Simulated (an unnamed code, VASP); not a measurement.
Two plane-wave programs on BaTiO3

```
Ba Ti O
1.0
     3.97232    0.00000    0.00000
     0.00000    3.97232    0.00000
     0.00000    0.00000    4.11238
Ba Ti O
1 1 3
Direct
  0.00000 0.00000 0.96829
  0.50000 0.50000 0.47453
  0.50000 0.50000 0.03157
  0.50000 0.00000 0.51464
  0.00000 0.50000 0.51464
```

Change from the starting cell: all Ba atoms moved -0.100 Å, as atom 1 along Cartesian [0 0 1].

Alike in both runs: task single point; functional r2SCAN; k mesh 8 × 8 × 8; occupations gaussian, width 0.05 eV; no spin polarisation.

|  | VASP | unnamed code |
| --- | --- | --- |
| version | VASP 6.6.1 | unnamed code |
| potentials or method | VASP PAW PBE potentials, release 64 (Ba_sv, Ti_sv, O) | scalar-relativistic, plane waves, PAW |
| plane-wave cutoff (eV) | 520 | 500 |
| valence electrons in the cell | 40 | 40 |

|  | VASP | unnamed code | unnamed code less VASP |
| --- | --- | --- | --- |
| gap on the k mesh at the Fermi level (eV) | 2.27 | 2.29 | +0.021 |
| least direct gap on the mesh (eV) | 2.74 | 2.73 | -0.010 |
| pressure (GPa) | 2.5 | 0.5 | -1.97 |
| traceless stress, the component that is largest in VASP (GPa) | 0.33 | 0.19 | -0.135 |
| rms of the force components (eV/Å) | 0.211 | 0.198 | -0.0134 |

VASP's potentials were made for PBE, not for r2SCAN. Atom by atom the forces differ by 0.065 eV/Å (rms over components).

Neither program's run includes spin-orbit coupling.

Time and hardware:

|  | VASP | unnamed code |
| --- | --- | --- |
| wall time | not given | 56 s |
| run on | 1 core | 1 thread |
| processor | Intel Xeon Platinum 8488C (Sapphire Rapids) | Intel Xeon at 2.5 GHz (Skylake/Cascade Lake) |
| launch command | `mpirun -np 1 vasp_std > vasp.out` | `dft run input.yaml --threads 1 --pin off --max-ram 2560MiB --backend cpu --events-out ev --progress --plain --runs-dir out` |

Each run was timed once on a shared host, so it is rough. A time includes anything else that the run computed. The unnamed code was a development build. These times show the scale of the cost.
